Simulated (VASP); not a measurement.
# AlAu2 (Fm-3m) in VASP: further runs

The runs below take AlAu2 through single point, relaxation of cell and atoms, with PBE.

All numbers are computed with VASP 6.6.1; they aren't measurements. Logs are shortened: lines on timing, memory, paths and dates and some standing lists are left out, and cuts for length are marked.

## Step 1: The cell of the first run

The structure is cubic, space group Fm-3m (No. 225). The conventional cell has a = 6.102 Å, b = 6.102 Å, c = 6.102 Å, α = 90.00°, β = 90.00°, γ = 90.00°. Al (site symmetry m-3m) has 8 Au at 2.64 Å within 3.5 Å. Within 3.5 Å of Au (site symmetry -43m) lie 4 Al at 2.64 Å and 6 Au at 3.05 Å.

## Step 2: Single point, PBE

File INCAR:

```
SYSTEM = AlAu2
PREC = Accurate
ENCUT = 520
EDIFF = 1E-6
ISMEAR = 0
SIGMA = 0.1
LREAL = .FALSE.
LASPH = .TRUE.
NELM = 60
ALGO = Normal
ISIF = 2
LWAVE = .FALSE.
LCHARG = .FALSE.
GGA = PE
NBANDS = 20
```

File KPOINTS:

```
regular mesh
0
G
  6 6 6
  0 0 0
```

File POSCAR:

```
AlAu2
1.0
    0.0000000000      3.0509059442      3.0509059442
    3.0509059442      0.0000000000      3.0509059442
    3.0509059442      3.0509059442      0.0000000000
Al Au
1 2
Direct
    0.0000000000      0.0000000000      0.0000000000
    0.2500000000      0.2500000000      0.2500000000
    0.7500000000      0.7500000000      0.7500000000
```

Potentials or basis: VASP PAW PBE potentials, release 64 (Al, Au).

Command:

```sh
> cat potpaw_PBE.64/Al/POTCAR potpaw_PBE.64/Au/POTCAR > POTCAR
> mpirun -np 1 vasp_std > vasp.out
```

OUTCAR:

```text
SYSTEM = AlAu2
   PREC = Accurate
   ENCUT = 520
   EDIFF = 1E-6
   ISMEAR = 0
   LREAL = .FALSE.
   LASPH = .TRUE.
   NELM = 60
   ISIF = 2
   GGA = PE

 ion  position               nearest neighbor table
   1  0.000  0.000  0.000-   3 2.64   3 2.64   3 2.64   2 2.64   3 2.64   2 2.64   2 2.64   2 2.64

   2  0.250  0.250  0.250-   1 2.64   1 2.64   1 2.64   1 2.64   3 3.05   3 3.05   3 3.05   3 3.05
                             3 3.05   3 3.05
   3  0.750  0.750  0.750-   1 2.64   1 2.64   1 2.64   1 2.64   2 3.05   2 3.05   2 3.05   2 3.05
                             2 3.05   2 3.05

  LATTYP: Found a face centered cubic cell.
 ALAT       =     6.1018118884

  Lattice vectors:

 A1 = (   0.0000000000,   3.0509059442,   3.0509059442)
 A2 = (   3.0509059442,   0.0000000000,   3.0509059442)
 A3 = (   3.0509059442,   3.0509059442,   0.0000000000)

Analysis of symmetry for initial positions (statically):
=====================================================================
 Subroutine PRICEL returns:
 Original cell was already a primitive cell.

 Routine SETGRP: Setting up the symmetry group for a
 face centered cubic supercell.

 Subroutine GETGRP returns: Found 48 space group operations
[... 9 lines left out ...]

 Routine SETGRP: Setting up the symmetry group for a
 face centered cubic supercell.

 Subroutine GETGRP returns: Found 48 space group operations
[... 11 lines left out ...]
                                     Primitive cell

  volume of cell :      56.7958

  direct lattice vectors                    reciprocal lattice vectors
     0.000000000  3.050905944  3.050905944    -0.163885747  0.163885747  0.163885747
     3.050905944  0.000000000  3.050905944     0.163885747 -0.163885747  0.163885747
     3.050905944  3.050905944  0.000000000     0.163885747  0.163885747 -0.163885747

  length of vectors
     4.314632564  4.314632564  4.314632564     0.283858441  0.283858441  0.283858441

  position of ions in fractional coordinates (direct lattice)
     0.000000000  0.000000000  0.000000000
     0.250000000  0.250000000  0.250000000
     0.750000000  0.750000000  0.750000000

  ion indices of the primitive-cell ions
   primitive index   ion index
                 1           1
                 2           2
                 3           3

----------------------------------------------------------------------------------------

 KPOINTS: regular mesh

Automatic generation of k-mesh.
 Grid dimensions read from file:
 generate k-points for:    6    6    6

 Generating k-lattice:

  Cartesian coordinates                     Fractional coordinates (reciprocal lattice)
    -0.027314291  0.027314291  0.027314291     0.166666667  0.000000000  0.000000000
     0.027314291 -0.027314291  0.027314291     0.000000000  0.166666667  0.000000000
     0.027314291  0.027314291 -0.027314291     0.000000000  0.000000000  0.166666667

  Length of vectors
     0.047309740  0.047309740  0.047309740

  Shift w.r.t. Gamma in fractional coordinates (k-lattice)
     0.000000000  0.000000000  0.000000000

 Subroutine IBZKPT returns following result:
 ===========================================

 Found     16 irreducible k-points:

 Following reciprocal coordinates:
            Coordinates               Weight
  0.000000  0.000000  0.000000      1.000000
  0.166667  0.000000  0.000000      8.000000
  0.333333  0.000000  0.000000      8.000000
  0.500000  0.000000  0.000000      4.000000
  0.166667  0.166667  0.000000      6.000000
  0.333333  0.166667  0.000000     24.000000
[... 8 lines left out ...]
 -0.333333  0.333333  0.166667     24.000000
 -0.333333  0.500000  0.166667     12.000000
   k-points           NKPTS =     16   k-points in BZ     NKDIM =     16   number of bands    NBANDS=     20
   number of dos      NEDOS =    301   number of ions     NIONS =      3
   total plane-waves  NPLWV =  32768
   dimension x,y,z NGX =    32 NGY =   32 NGZ =   32
   dimension x,y,z NGXF=    64 NGYF=   64 NGZF=   64
   ions per type =               1   2
   NGX,Y,Z   is equivalent  to a cutoff of  12.33, 12.33, 12.33 a.u.
   NGXF,Y,Z  is equivalent  to a cutoff of  24.66, 24.66, 24.66 a.u.
 SYSTEM =  AlAu2
   PREC   = accura    normal or accurate (medium, high low for compatibility)
   ISTART =      0    job   : 0-new  1-cont  2-samecut
   ICHARG =      2    charge: 1-file 2-atom 10-const
   ISPIN  =      1    spin polarized calculation?
   LNONCOLLINEAR =      F non collinear calculations
   LSORBIT =      F    spin-orbit coupling
   LASPH  =      T    aspherical Exc in radial PAW
   ENCUT  =  520.0 eV  38.22 Ry    6.18 a.u.   8.02  8.02  8.02*2*pi/ulx,y,z
   NELM   =     60;   NELMIN=  2; NELMDL= -5     # of ELM steps
   EDIFF  = 0.1E-05   stopping-criterion for ELM
   LREAL  =      F    real-space projection
   EDIFFG = 0.1E-04   stopping-criterion for IOM
   NSW    =      0    number of steps for IOM
   IBRION =     -1    ionic relax: 0-MD 1-quasi-New 2-CG
   NFREE  =      0    steps in history (QN), initial steepest desc. (CG)
   ISIF   =      2    stress and relaxation
   ISYM   =      2    0-nonsym 1-usesym 2-fastsym
   POTIM  = 0.5000    time-step for ionic-motion
   TEBEG  =    0.0;   TEEND  =   0.0 temperature during run
   PSTRESS=    0.0 pullay stress
   NELECT =      25.0000    total number of electrons
   NUPDOWN=      -1.0000    fix difference up-down
   EMIN   =  10.00;   EMAX   =-10.00  energy-range for DOS
   EFERMI =   0.00;   METHOD = LEGACY
   ISMEAR =     0;   SIGMA  =   0.10  broadening in eV -4-tet -1-fermi 0-gaus
   EFERMI_NEDOS =   21; number of points for ismear=-14 and -15
   IALGO  =     38    algorithm
   IMIX   =      4    mixing-type and parameters
     AMIX     =   0.40;   BMIX     =  1.00
     AMIX_MAG =   1.60;   BMIX_MAG =  1.00
  volume/ion in A,a.u.               =      18.93       127.76
  Fermi-wavevector in a.u.,A,eV,Ry     =   1.245325  2.353323 21.100380  1.550834
  Thomas-Fermi vector in A             =   2.379552
   LORBIT       =      0    0 simple, 1 ext, 2 COOP (PROOUT), +10 PAW based schemes
   GGA     = PE    functional components
   LHFCALC =     F    Hartree Fock is set to
   AEXX    =    0.0000 exact exchange contribution
   IVDW    =     0    specifies the selected vdW correction
   LEPSILON=     F    determine dielectric tensor
   LRPA    =     F    only Hartree local field effects (RPA)
 non-spin polarized calculation
 Gauss-broadening in eV      SIGMA  =   0.10
  energy-cutoff  :      520.00
  volume of cell :       56.80
 maximum number of plane-waves:      1544
   NGX = 17   NGY = 17   NGZ = 17

 number of electron      25.0000001 magnetization

 Free energy of the ion-electron system (eV)
  ---------------------------------------------------
  ext. energy  EPLUGINS =         0.00000000
  ---------------------------------------------------
  free energy    TOTEN  =       -11.14826894 eV

  energy without entropy =      -11.14169756  energy(sigma->0) =      -11.14498325

 E-fermi :   7.6877     XC(G=0): -11.1144

 val. band max:        7.6676229539   @ k =  -0.3333   0.3333   0.1667
 cond. band min:       7.8324994936   @ k =   0.3333   0.3333   0.0000
 fundamental gap:      0.1648765397
 Fermi energy:         7.6877297769

 k-point     1 :       0.0000    0.0000    0.0000
  band No.  band energies     occupation
      1      -2.1973      2.00000
      2       1.4353      2.00000
      3       1.4353      2.00000
      4       1.4353      2.00000
      5       1.5381      2.00000
      6       1.5381      2.00000
[... 12 lines left out ...]
     19      12.9823      0.00000
     20      17.9115      0.00000

 k-point     2 :       0.1667    0.0000    0.0000
  band No.  band energies     occupation
      1      -1.8401      2.00000
      2       1.4589      2.00000
      3       1.5449      2.00000
      4       1.5449      2.00000
      5       1.7358      2.00000
      6       1.7358      2.00000
[... 12 lines left out ...]
     19      14.8820      0.00000
     20      17.3614      0.00000

 k-point     3 :       0.3333    0.0000    0.0000
  band No.  band energies     occupation
      1      -0.8829      2.00000
      2       1.5654      2.00000
      3       1.8932      2.00000
      4       1.8932      2.00000
      5       2.2342      2.00000
      6       2.2342      2.00000
[... 12 lines left out ...]
     19      16.1942      0.00000
     20      17.9102      0.00000

 k-point     4 :       0.5000    0.0000    0.0000
  band No.  band energies     occupation
      1      -0.1193      2.00000
      2       1.7031      2.00000
      3       2.2236      2.00000
      4       2.2236      2.00000
      5       2.7619      2.00000
      6       2.7619      2.00000
[... 12 lines left out ...]
     19      18.4383      0.00000
     20      19.2493      0.00000

 k-point     5 :       0.1667    0.1667    0.0000
  band No.  band energies     occupation
      1      -1.7325      2.00000
      2       1.2407      2.00000
      3       1.6191      2.00000
      4       1.7427      2.00000
      5       1.7427      2.00000
      6       1.8812      2.00000
[... 12 lines left out ...]
     19      16.3185      0.00000
     20      16.5293      0.00000
[... 169 lines left out ...]
      6       2.9129      2.00000
[... 12 lines left out ...]
     19      18.3684      0.00000
     20      19.2196      0.00000

 k-point    14 :       0.5000    0.3333    0.1667
  band No.  band energies     occupation
      1      -0.2714      2.00000
      2       1.1829      2.00000
      3       1.9969      2.00000
      4       2.1715      2.00000
      5       2.4808      2.00000
      6       2.6597      2.00000
[... 12 lines left out ...]
     19      17.2925      0.00000
     20      18.3972      0.00000

 k-point    15 :      -0.3333    0.3333    0.1667
  band No.  band energies     occupation
      1       0.2509      2.00000
      2       1.4459      2.00000
      3       1.5824      2.00000
      4       2.1886      2.00000
      5       2.6399      2.00000
      6       2.6414      2.00000
[... 12 lines left out ...]
     19      17.4450      0.00000
     20      19.1303      0.00000

 k-point    16 :      -0.3333    0.5000    0.1667
  band No.  band energies     occupation
      1       0.3753      2.00000
      2       0.9807      2.00000
      3       1.6391      2.00000
      4       2.1709      2.00000
      5       2.2918      2.00000
      6       2.9154      2.00000
[... 12 lines left out ...]
     19      19.0198      0.00000
     20      19.5824      0.00000

------------------------ aborting loop because EDIFF is reached ----------------------------------------

  FORCE on cell =-STRESS in cart. coord.  units (eV):
  Direction    XX          YY          ZZ          XY          YZ          ZX
  --------------------------------------------------------------------------------------
  -------------------------------------------------------------------------------------
  Total        0.0470269      0.0470269      0.0470269     -0.0000000     -0.0000000      0.0000000
  in kB        1.3266011      1.3266011      1.3266011     -0.0000000     -0.0000000      0.0000000
  external PRESSURE =       1.3266011 kB  Pullay stress =       0.0000000 kB

 VOLUME and BASIS-vectors are now :
 -----------------------------------------------------------------------------
  energy-cutoff  :      520.00
  volume of cell :       56.80
      direct lattice vectors                 reciprocal lattice vectors
     0.000000000  3.050905944  3.050905944    -0.163885747  0.163885747  0.163885747
     3.050905944  0.000000000  3.050905944     0.163885747 -0.163885747  0.163885747
     3.050905944  3.050905944  0.000000000     0.163885747  0.163885747 -0.163885747

 POSITION                                       TOTAL-FORCE (eV/Angst)
 -----------------------------------------------------------------------------------
      0.00000      0.00000      0.00000        -0.000000      0.000000     -0.000000
      1.52545      1.52545      1.52545        -0.000000     -0.000000     -0.000000
      4.57636      4.57636      4.57636         0.000000      0.000000      0.000000
 -----------------------------------------------------------------------------------
    total drift:                               -0.000000     -0.000000      0.000000

  FREE ENERGIE OF THE ION-ELECTRON SYSTEM (eV)
  ---------------------------------------------------
  free  energy   TOTEN  =       -11.1482689374 eV

  energy  without entropy=      -11.1416975558  energy(sigma->0) =      -11.14498325
```

It took 12 s on 1 thread of AMD EPYC 7R43 (Zen 3), shared host; peak memory 0.14 GiB.

Results:

* Free energy: -11.1483 eV
* Pressure: 0.1 GPa

Caveat: spin-orbit coupling is left out, which moves the levels of the heavy elements.

## Step 3: Relaxation of cell and atoms, PBE

This run uses another cell than the first one, of 16.31 Å³/atom, 0.861 times its volume.

File INCAR:

```
SYSTEM = AlAu2
PREC = Accurate ; ENCUT = 600
EDIFF = 1E-7 ; ISMEAR = 0
SIGMA = 0.1 ; LREAL = .False.
LASPH = .True. ; NELM = 60
ALGO = Normal ; ISIF = 3
LWAVE = .False. ; LCHARG = .False.
GGA = PE ; IBRION = 2
NSW = 90 ; EDIFFG = -0.04
```

File KPOINTS:

```
regular mesh
0
Gamma
  6 6 6
  0 0 0
```

File POSCAR:

```
AlAu2
1.0
    0.0000000000      2.9028096353      2.9028096353
    2.9028096353      0.0000000000      2.9028096353
    2.9028096353      2.9028096353      0.0000000000
Al Au
1 2
Direct
    0.0000000000      0.0000000000      0.0000000000
    0.2500000000      0.2500000000      0.2500000000
    0.7500000000      0.7500000000      0.7500000000
```

Potentials or basis: VASP PAW PBE potentials, release 64 (Al, Au).

Command:

```sh
> cat potpaw_PBE.64/Al/POTCAR potpaw_PBE.64/Au/POTCAR > POTCAR
> mpirun -np 1 vasp_std > vasp.out
```

OUTCAR:

```text
SYSTEM = AlAu2
   PREC = Accurate
   ENCUT = 600
   EDIFF = 1E-7
   ISMEAR = 0
   LREAL = .False.
   LASPH = .True.
   NELM = 60
   ISIF = 3
   GGA = PE
   IBRION = 2
   NSW = 90
   EDIFFG = -0.04

 ion  position               nearest neighbor table
   1  0.000  0.000  0.000-   3 2.51   2 2.51   3 2.51   2 2.51   3 2.51   3 2.51   2 2.51   2 2.51

   2  0.250  0.250  0.250-   1 2.51   1 2.51   1 2.51   1 2.51   3 2.90   3 2.90   3 2.90   3 2.90
                             3 2.90   3 2.90
   3  0.750  0.750  0.750-   1 2.51   1 2.51   1 2.51   1 2.51   2 2.90   2 2.90   2 2.90   2 2.90
                             2 2.90   2 2.90

  LATTYP: Found a face centered cubic cell.
 ALAT       =     5.8056192706

  Lattice vectors:

 A1 = (   0.0000000000,   2.9028096353,   2.9028096353)
 A2 = (   2.9028096353,   0.0000000000,   2.9028096353)
 A3 = (   2.9028096353,   2.9028096353,   0.0000000000)

Analysis of symmetry for initial positions (statically):
=====================================================================
 Subroutine PRICEL returns:
 Original cell was already a primitive cell.

 Routine SETGRP: Setting up the symmetry group for a
 face centered cubic supercell.

[... 150 lines left out ...]

--------------------------------------- Ionic step        1  -------------------------------------------

 number of electron      25.0000000 magnetization

 Free energy of the ion-electron system (eV)
  ---------------------------------------------------
  ext. energy  EPLUGINS =         0.00000000
  ---------------------------------------------------
  free energy    TOTEN  =       -10.64459536 eV

  energy without entropy =      -10.63349325  energy(sigma->0) =      -10.63904431

------------------------ aborting loop because EDIFF is reached ----------------------------------------

  FORCE on cell =-STRESS in cart. coord.  units (eV):
  Direction    XX          YY          ZZ          XY          YZ          ZX
  --------------------------------------------------------------------------------------
  -------------------------------------------------------------------------------------
  Total        7.1706250      7.1706250      7.1706250      0.0000000     -0.0000000     -0.0000000
  in kB      234.8453312    234.8453312    234.8453312      0.0000000     -0.0000000     -0.0000000
  external PRESSURE =     234.8453312 kB  Pullay stress =       0.0000000 kB
[... 98 lines left out ...]
--------------------------------------- Ionic step        4  -------------------------------------------

 number of electron      24.9999998 magnetization

 Free energy of the ion-electron system (eV)
  ---------------------------------------------------
  ext. energy  EPLUGINS =         0.00000000
  ---------------------------------------------------
  free energy    TOTEN  =       -11.14566448 eV

  energy without entropy =      -11.13908582  energy(sigma->0) =      -11.14237515

 E-fermi :   7.6556     XC(G=0): -11.1013

 val. band max:        7.6355373202   @ k =  -0.3333   0.3333   0.1667
 cond. band min:       7.7958006608   @ k =   0.3333   0.3333   0.0000
 fundamental gap:      0.1602633405
 Fermi energy:         7.6555836604

 k-point     1 :       0.0000    0.0000    0.0000
  band No.  band energies     occupation
      1      -2.2095      2.00000
      2       1.4188      2.00000
      3       1.4188      2.00000
      4       1.4188      2.00000
      5       1.5221      2.00000
      6       1.5221      2.00000
[... 323 lines left out ...]
  FREE ENERGIE OF THE ION-ELECTRON SYSTEM (eV)
  ---------------------------------------------------
  free  energy   TOTEN  =       -11.1456644831 eV

  energy  without entropy=      -11.1390858161  energy(sigma->0) =      -11.14237515

 reached required accuracy - stopping structural energy minimisation
```

It took 58 s on 1 thread of AMD EPYC 7R43 (Zen 3), shared host; peak memory 0.17 GiB.

Results:

| Item | Value |
| --- | --- |
| Free energy | -11.1457 eV |
| Relaxed volume | 18.98 Å³/atom |
| Relaxed cell | a = 4.318 Å, b = 4.318 Å, c = 4.318 Å, α = 60.00°, β = 60.00°, γ = 60.00° |
| Space group after relaxing (to 0.05 Å) | Fm-3m (No. 225) |
| Energy gained by relaxing | 167.0 meV/atom |
| Ionic steps | 4 |
| Pressure after relaxing | -0.1 GPa |

Step by step:
```tsv
step	energy change (eV)	largest force (eV/Å)	pressure (GPa)	volume (Å³)
1	0.0000	0.0000	23.48	48.92
2	-0.0253	0.0000	-11.43	67.87
3	-0.5006	0.0000	-0.51	57.15
4	-0.5011	0.0000	-0.12	56.94
```

Final structure:
```
Al Au
1.0
     0.00000    3.05346    3.05346
     3.05346    0.00000    3.05346
     3.05346    3.05346    0.00000
Al Au
1 2
Direct
  0.00000 0.00000 0.00000
  0.25000 0.25000 0.25000
  0.75000 0.75000 0.75000
```

Caveat: the volume moved by over 15 % at a fixed basis, so the end points are rough; spin-orbit coupling is left out, which moves the levels of the heavy elements.
